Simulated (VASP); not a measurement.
Crystal: CmAs.

```
Cm As
1.0
     0.00000    3.35469    3.35469
     3.35469    0.00000    3.35469
     3.35469    3.35469    0.00000
Cm As
1 1
Direct
  0.00000 0.00000 0.00000
  0.25000 0.25000 0.25000
```

Base run:

- Program: VASP 6.6.1
- Functional: PBE
- Potentials or basis: VASP PAW PBE potentials, release 64 (Cm, As_d)
- Cutoff: 600 eV
- k mesh: 6 × 6 × 6
- Occupations: gaussian, width 0.05 eV
- Spin: collinear spin
- Starting moments: [7.0, 0.0] μB

Its results: pressure -3.4 GPa; net moment 0.95 μB per cell; site moments Cm +1.04; As -0.05 μB.

Problem. The run is repeated on the same cell with these changes: potentials or basis from VASP PAW PBE potentials, release 64 (Cm, As_d) to VASP PAW PBE potentials, release 64 (Cm, As); cutoff from 600 eV to 520 eV; further incar settings from ALGO = Normal; EDIFF = 1e-06; NBANDS = 28 to ALGO = Normal; EDIFF = 1e-06; NBANDS = 22; valence electrons from 33 to 23. What comes out?

Solution. Pressure -2.4 GPa; net moment 7.00 μB per cell; site moments Cm +6.76; As -0.06 μB.

Caveats: the magnetic or orbital state may not be the lowest; the cell stands under tension (at least some runs).

Of two timed runs behind this (PBE single point; inputs of 2 atoms), the shorter took 1.8 min of wall time and the longer 3.1 min, on one MPI rank of AMD EPYC 9R14 (Zen 4) or Intel Xeon 6975P-C (Granite Rapids). Launch command: `mpirun -np 1 vasp_std > vasp.out`. The hosts were shared with other jobs.
